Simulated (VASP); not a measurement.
# Mg2GaO3 (P-3m1) in VASP: a series of runs, part 2 of 2

VASP 6.6.1.

**3. Relaxation of cell and atoms, PBE**

File INCAR:

```
ALGO = Normal ; EDIFF = 1E-6
EDIFFG = -0.01 ; ENCUT = 600
GGA = PE ; IBRION = 2
ISIF = 3 ; ISMEAR = 0
LASPH = T ; LCHARG = F
LREAL = F ; LWAVE = F
NELM = 100 ; NSW = 100
PREC = Accurate ; SIGMA = 0.1
```

File KPOINTS:

```
k-points
0
Gamma
  12 12 6
```

File POSCAR:

```
Mg2GaO3
1.0
    3.0778445330      0.0000000000      0.0000000000
   -1.5389222665      2.6654915545      0.0000000000
    0.0000000000      0.0000000000      7.6954856929
Mg Ga O
2 1 3
Direct
    0.3333333333      0.6666666667      0.3415981708
    0.6666666667      0.3333333333      0.6584018292
    0.0000000000      0.0000000000      0.0000000000
    0.3333333333      0.6666666667      0.8131062848
    0.6666666667      0.3333333333      0.1868937152
    0.0000000000      0.0000000000      0.5000000000
```

Potentials or basis: VASP PAW PBE potentials, release 64 (Mg, Ga_d, O).

On the command line:

```sh
$ cat potpaw_PBE.64/Mg/POTCAR potpaw_PBE.64/Ga_d/POTCAR potpaw_PBE.64/O/POTCAR > POTCAR
$ mpirun -np 1 vasp_std > vasp.out
```

OUTCAR:

```text
EDIFF = 1E-6
   EDIFFG = -0.01
   ENCUT = 600
   GGA = PE
   IBRION = 2
   ISIF = 3
   ISMEAR = 0
   LASPH = T
   LREAL = F
   NELM = 100
   NSW = 100
   PREC = Accurate

 ion  position               nearest neighbor table
   1  0.333  0.667  0.342-   5 2.14   5 2.14   5 2.14   6 2.15   6 2.15   6 2.15   2 3.02   2 3.02
                             2 3.02   3 3.17   3 3.17   3 3.17
   2  0.667  0.333  0.658-   4 2.14   4 2.14   4 2.14   6 2.15   6 2.15   6 2.15   1 3.02   1 3.02
                             1 3.02   3 3.17   3 3.17   3 3.17
   3  0.000  0.000  0.000-   4 2.29   5 2.29   5 2.29   4 2.29   5 2.29   4 2.29   1 3.17   2 3.17
                             1 3.17   2 3.17   2 3.17   1 3.17
   4  0.333  0.667  0.813-   2 2.14   2 2.14   2 2.14   3 2.29   3 2.29   3 2.29
   5  0.667  0.333  0.187-   1 2.14   1 2.14   1 2.14   3 2.29   3 2.29   3 2.29
   6  0.000  0.000  0.500-   1 2.15   2 2.15   2 2.15   1 2.15   2 2.15   1 2.15

  LATTYP: Found a hexagonal cell.
 ALAT       =     3.0778445330
 C/A-ratio  =     2.5002840821

  Lattice vectors:

 A1 = (   3.0778445330,   0.0000000000,   0.0000000000)
 A2 = (  -1.5389222665,   2.6654915545,   0.0000000000)
 A3 = (   0.0000000000,   0.0000000000,   7.6954856929)

[... 191 lines left out ...]
  -------------------------------------------------------------------------------------
  Total       -0.2364453     -0.2364453     -0.1253250      0.0000000      0.0000000      0.0000000
  in kB       -6.0004148     -6.0004148     -3.1804475      0.0000000      0.0000000      0.0000000
  external PRESSURE =      -5.0604257 kB  Pullay stress =       0.0000000 kB
[... 147 lines left out ...]
--------------------------------------- Ionic step        5  -------------------------------------------

 number of electron      34.9999998 magnetization

 Free energy of the ion-electron system (eV)
  ---------------------------------------------------
  ext. energy  EPLUGINS =         0.00000000
  ---------------------------------------------------
  free energy    TOTEN  =       -32.84500646 eV

  energy without entropy =      -32.82935895  energy(sigma->0) =      -32.83718271

 E-fermi :   6.4439     XC(G=0): -11.1841

 val. band max:        6.4423732832   @ k =   0.4167  -0.0000   0.5000
 cond. band min:       6.4658415095   @ k =   0.3333   0.0833   0.0000
 fundamental gap:      0.0234682262
 Fermi energy:         6.4439038026

 k-point     1 :       0.0000    0.0000    0.0000
  band No.  band energies     occupation
      1     -13.9362      2.00000
      2     -13.2971      2.00000
      3     -12.8958      2.00000
      4      -9.3903      2.00000
      5      -9.3818      2.00000
      6      -9.3818      2.00000
[... 565 lines left out ...]
     20      10.4924      0.00000
     21      12.9152      0.00000

 [... further k-points ...]

------------------------ aborting loop because EDIFF is reached ----------------------------------------

  FORCE on cell =-STRESS in cart. coord.  units (eV):
  Direction    XX          YY          ZZ          XY          YZ          ZX
  --------------------------------------------------------------------------------------
  -------------------------------------------------------------------------------------
  Total       -0.0032937     -0.0032937     -0.0162464      0.0000000      0.0000000      0.0000000
  in kB       -0.0839286     -0.0839286     -0.4139875      0.0000000      0.0000000      0.0000000
  external PRESSURE =      -0.1939482 kB  Pullay stress =       0.0000000 kB
[... 21 lines left out ...]
  FREE ENERGIE OF THE ION-ELECTRON SYSTEM (eV)
  ---------------------------------------------------
  free  energy   TOTEN  =       -32.8450064646 eV

  energy  without entropy=      -32.8293589511  energy(sigma->0) =      -32.83718271

 reached required accuracy - stopping structural energy minimisation
```

It took 9 min on 1 thread of Intel Xeon 6975P-C (Granite Rapids), shared host; peak memory 0.34 GiB.

What came out:

```
Free energy                           : -32.8450 eV
Relaxed volume                        : 10.48 Å³/atom
Relaxed cell                          : a = 3.071 Å, b = 3.071 Å, c = 7.698 Å, α = 90.00°, β = 90.00°, γ = 120.00°
Space group after relaxing (to 0.1 Å) : P-3m1 (No. 164)
Energy gained by relaxing             : 0.1 meV/atom
Ionic steps                           : 5
Pressure after relaxing               : 0.0 GPa
Largest force after relaxing          : 0.009 eV/Å
Band gap on the k mesh                : zero (an odd number of electrons rules out a gap without spin polarisation)
```

Forces in eV/Å, atoms in the order of the input:
```
Mg   0.000  0.000  0.009
Mg   0.000  0.000 -0.009
Ga   0.000  0.000  0.000
O    0.000  0.000  0.000
O    0.000  0.000  0.000
O    0.000  0.000  0.000
```

The path:
| step | energy change (eV) | largest force (eV/Å) | pressure (GPa) | volume (Å³) |
| --- | --- | --- | --- | --- |
| 1 | 0.0000 | 0.0332 | -0.51 | 63.13 |
| 2 | -0.0005 | 0.0258 | 0.15 | 62.83 |
| 3 | -0.0005 | 0.0268 | 0.07 | 62.86 |
| 4 | -0.0006 | 0.0146 | 0.02 | 62.87 |
| 5 | -0.0007 | 0.0093 | -0.02 | 62.88 |

Final structure:
```xyz
6
Lattice="3.0710 0.0000 0.0000 -1.5355 2.6595 0.0000 0.0000 0.0000 7.6984" Properties=species:S:1:pos:R:3 pbc="T T T"
Mg    0.0000    1.7730    2.6310
Mg    1.5355    0.8865    5.0673
Ga    0.0000    0.0000    0.0000
O     0.0000    1.7730    6.2549
O     1.5355    0.8865    1.4435
O     0.0000    0.0000    3.8492
```

Levels at points of the mesh, in eV from the Fermi level:
```
           k point  band 15  band 16  band 17  band 18  band 19  band 20  band 21
(0.00, 0.00, 0.00)    -3.68    -3.40    -3.40    -1.83     2.15     3.12     6.52
(0.50, 0.00, 0.00)    -4.52    -4.11    -4.06    -0.16     2.15     5.43     5.90
(0.00, 0.00, 0.50)    -3.76    -3.37    -3.37    -0.78     1.31     3.41     6.78
(0.50, 0.00, 0.50)    -4.43    -3.87    -3.85     0.04     1.74     5.59     5.98
```

Caveat: an odd number of electrons without spin polarisation forces a metal; a magnetic or distorted state may lie lower.

**4. Relaxation of cell and atoms, PBE, collinear spin, ferromagnetic start**

This run uses another cell than the first one, of 13.98 Å³/atom.

File INCAR:

```
SYSTEM = Mg2GaO3
  ALGO = Normal
  EDIFF = 1E-6
  EDIFFG = -0.04
  ENCUT = 600
  GGA = PE
  IBRION = 2
  ISIF = 3
  ISMEAR = 0
  ISPIN = 2
  LASPH = .TRUE.
  LCHARG = .FALSE.
  LORBIT = 11
  LREAL = .FALSE.
  LWAVE = .FALSE.
  MAGMOM = 0 0 0 0.55 0.55 1.44
  NELM = 150
  NSW = 90
  PREC = Accurate
  SIGMA = 0.1
```

File KPOINTS:

```
k-points
0
G
  6 6 4
  0 0 0
```

File POSCAR:

```
Mg2GaO3
1.0
    3.9225643074      0.0000000000      0.0000000000
   -1.9612821537      3.3970403382      0.0000000000
    0.0000000000      0.0000000000      6.2940400667
Mg Ga O
2 1 3
Direct
    0.3333333333      0.6666666667      0.2557500000
    0.6666666667      0.3333333333      0.7442500000
    0.0000000000      0.0000000000      0.0000000000
    0.3333333333      0.6666666667      0.6460000000
    0.6666666667      0.3333333333      0.3540000000
    0.0000000000      0.0000000000      0.5000000000
```

On the command line:

```sh
$ cat potpaw_PBE.64/Mg/POTCAR potpaw_PBE.64/Ga_d/POTCAR potpaw_PBE.64/O/POTCAR > POTCAR
$ mpirun -np 1 vasp_std > vasp.out
```

It took 33 min on 1 thread of Intel Xeon 6975P-C (Granite Rapids), shared host; peak memory 0.33 GiB.

The run converged. Its results:

```
Free energy                                           : -32.8567 eV
Relaxed volume                                        : 10.46 Å³/atom
Relaxed cell                                          : a = 3.074 Å, b = 3.074 Å, c = 7.670 Å, α = 90.00°, β = 90.00°, γ = 120.00°
Space group after relaxing (to 0.1 Å)                 : P-3m1 (No. 164)
Energy gained by relaxing                             : 1613.3 meV/atom
Ionic steps                                           : 24
Pressure after relaxing                               : 0.2 GPa
Largest force after relaxing                          : 0.031 eV/Å
Net moment                                            : 0.00 μB per cell
Valence electrons inside the program's atomic spheres : Mg 0.37; Ga 11.40; O 5.01, 5.07 (each value once)
```

Forces in eV/Å, atoms in the order of the input:
```
Mg   0.000  0.000  0.031
Mg   0.000  0.000 -0.031
Ga   0.000  0.000  0.000
O    0.000  0.000 -0.031
O    0.000  0.000  0.031
O    0.000  0.000  0.000
```

Stress tensor (GPa, compression positive):
```
0.29 0.00 0.00
0.00 0.29 0.00
0.00 0.00 0.14
```

Step by step:
| step | energy change (eV) | largest force (eV/Å) | pressure (GPa) | volume (Å³) |
| --- | --- | --- | --- | --- |
| 1 | 0.0000 | 3.6337 | -7.83 | 83.87 |
| 2 | -1.7955 | 3.3028 | -2.50 | 75.85 |
| 3 | -2.6428 | 6.7480 | 50.26 | 54.88 |
| 4 | -3.3439 | 3.4374 | 13.33 | 65.21 |
| 5 | -3.3820 | 4.9688 | 33.83 | 58.41 |
| 6 | -3.5427 | 4.0860 | 24.29 | 61.18 |
| 7 | -4.4338 | 3.6730 | 19.73 | 61.82 |
| 8 | -5.3667 | 2.5765 | 10.36 | 63.20 |
| 9 | -5.3817 | 2.6932 | 9.33 | 63.41 |
| 10 | -5.9236 | 1.8159 | 1.55 | 65.62 |
| 11 | -6.3947 | 1.0662 | -6.91 | 69.22 |
| 12 | -6.6299 | 0.6867 | -16.47 | 76.67 |
| 13 | -7.1772 | 0.7657 | -16.00 | 75.37 |
| 14 | -8.5448 | 1.3737 | -11.94 | 71.07 |
| 15 | -5.9844 | 5.2036 | 21.46 | 61.03 |
| 16 | -8.6738 | 2.1734 | -8.54 | 69.37 |
| 17 | -9.0507 | 1.6357 | -4.80 | 66.68 |
| 18 | -9.3617 | 0.9669 | 3.95 | 62.27 |
| 19 | -9.3657 | 1.0752 | 5.61 | 61.61 |
| 20 | -9.5202 | 0.9407 | 2.82 | 62.47 |
| 21 | -9.6178 | 0.7566 | -1.32 | 63.80 |
| 22 | -9.6744 | 0.2005 | -1.11 | 63.42 |
| 23 | -9.6781 | 0.0576 | -0.99 | 63.29 |
| 24 | -9.6800 | 0.0310 | 0.24 | 62.76 |

Final structure:
```
CELL_PARAMETERS angstrom
3.07389 0.00000 0.00000
-1.53694 2.66206 0.00000
0.00000 0.00000 7.66984
ATOMIC_POSITIONS crystal
Mg 0.33333 0.66667 0.34142
Mg 0.66667 0.33333 0.65858
Ga 0.00000 0.00000 0.00000
O 0.33333 0.66667 0.81302
O 0.66667 0.33333 0.18698
O 0.00000 0.00000 0.50000
```

Levels at points of the mesh, in eV from the Fermi level:
Spin up:
| k point | band 15 | band 16 | band 17 | band 18 | band 19 | band 20 | band 21 | band 22 |
| --- | --- | --- | --- | --- | --- | --- | --- | --- |
| (0.00, 0.00, 0.00) | -3.71 | -3.44 | -3.44 | -1.84 | 2.10 | 3.09 | 6.53 | 8.64 |
| (0.50, 0.00, 0.00) | -4.54 | -4.16 | -4.10 | -0.15 | 2.18 | 5.40 | 5.85 | 5.97 |
| (0.00, 0.00, 0.50) | -3.82 | -3.42 | -3.42 | -0.78 | 1.27 | 3.36 | 6.80 | 8.83 |
| (0.50, 0.00, 0.50) | -4.47 | -3.89 | -3.89 | 0.06 | 1.76 | 5.55 | 5.96 | 6.32 |
Spin down:
```tsv
k point	band 16	band 17	band 18	band 19	band 20	band 21
(0.00, 0.00, 0.00)	-3.44	-3.44	-1.84	2.10	3.09	6.53
(0.50, 0.00, 0.00)	-4.16	-4.10	-0.15	2.18	5.40	5.85
(0.00, 0.00, 0.50)	-3.42	-3.42	-0.78	1.27	3.36	6.80
(0.50, 0.00, 0.50)	-3.89	-3.89	0.06	1.76	5.55	5.96
```

Caveat: the volume moved by over 15 % at a fixed basis, so the end points are rough.

**5. Summary**

```tsv
task	spin	cell	k mesh	cutoff (eV)	gap on the mesh (eV)	pressure (GPa)	moment (μB)	relaxed volume (Å³/atom)	largest force (eV/Å)
single point	collinear, ferromagnetic start	a = 3.078, b = 3.078, c = 7.695 Å, angles 90.0, 90.0, 120.0°, 6 atoms, atomic positions A	6 × 6 × 4	520	none	-0.3	0.00	-	0.04
relaxation of cell and atoms	off	relaxed from a = 3.078, b = 3.078, c = 7.695 Å, angles 90.0, 90.0, 120.0°, 6 atoms, atomic positions A	12 × 12 × 6	600	none	0.0	-	10.48	0.01
relaxation of cell and atoms	collinear, ferromagnetic start	relaxed from a = 3.923, b = 3.923, c = 6.294 Å, angles 90.0, 90.0, 120.0°, 6 atoms, atomic positions B	6 × 6 × 4	600	none	0.2	0.00	10.46	0.03
```

Alike in all rows: level PBE; potentials or basis VASP PAW PBE potentials, release 64 (Mg, Ga_d, O); smearing gaussian 0.1 eV.

Caveats: some runs use coarse meshes; an odd number of electrons without spin polarisation forces a metal (at least some runs); a magnetic or distorted state may lie lower (at least some runs); the volume moved by over 15 % at a fixed basis, so the end points are rough (at least some runs).

Absolute energies hang on the potentials; compare differences alone.

The gap in the log of VASP goes by the Fermi energy; the results here count the filled bands.